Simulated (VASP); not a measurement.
Write the native input for VASP 6.6.1 that does the following.

| Property | Result |
| --- | --- |
| Task | single point |
| Functional | PBE |
| Potentials or basis | VASP PAW PBE potentials, release 64 (V_sv, F) |
| Cutoff | 520 eV |
| k mesh | 12 × 12 × 12 |
| Occupations | gaussian, width 0.1 eV |
| Spin | no spin polarisation |
| Dipole correction | no |
| Further INCAR settings | ALGO = Normal; EDIFF = 1e-07; NBANDS = 31 |

The structure of V3F lies in POSCAR:

```
V3F
1.0
    3.7170812802      0.0000000000      0.0000000000
    0.0000000000      3.7170812802      0.0000000000
    0.0000000000      0.0000000000      3.7170812802
V F
3 1
Direct
    0.0000000000      0.5000000000      0.5000000000
    0.5000000000      0.0000000000      0.5000000000
    0.5000000000      0.5000000000      0.0000000000
    0.0000000000      0.0000000000      0.0000000000
```

These files were run (other wordings do the same):

INCAR

```
ALGO = Normal ; EDIFF = 1E-7
ENCUT = 520 ; GGA = PE
ISIF = 2 ; ISMEAR = 0
LASPH = T ; LCHARG = T
LELF = T ; LREAL = F
LVHAR = T ; LWAVE = F
NBANDS = 31 ; NELM = 80
PREC = Accurate ; SIGMA = 0.1
```

KPOINTS

```
k-points
0
Gamma
  12 12 12
```

Potentials or basis: VASP PAW PBE potentials, release 64 (V_sv, F).

The run is started by

```bash
$ cat potpaw_PBE.64/V_sv/POTCAR potpaw_PBE.64/F/POTCAR > POTCAR
$ mpirun -np 1 vasp_std > vasp.out
```

Results of the run:

| Quantity | Value |
| --- | --- |
| Pressure | 0.0 GPa |
| Band gap on the k mesh | zero (bands 23 and 24 overlap by 0.22 eV) |

Caveat: the run has no spin polarisation.

It took 53 s on 1 thread of Intel(R) Xeon(R) 6975P-C (Granite Rapids), on a shared host, peak memory 0.23 GiB.
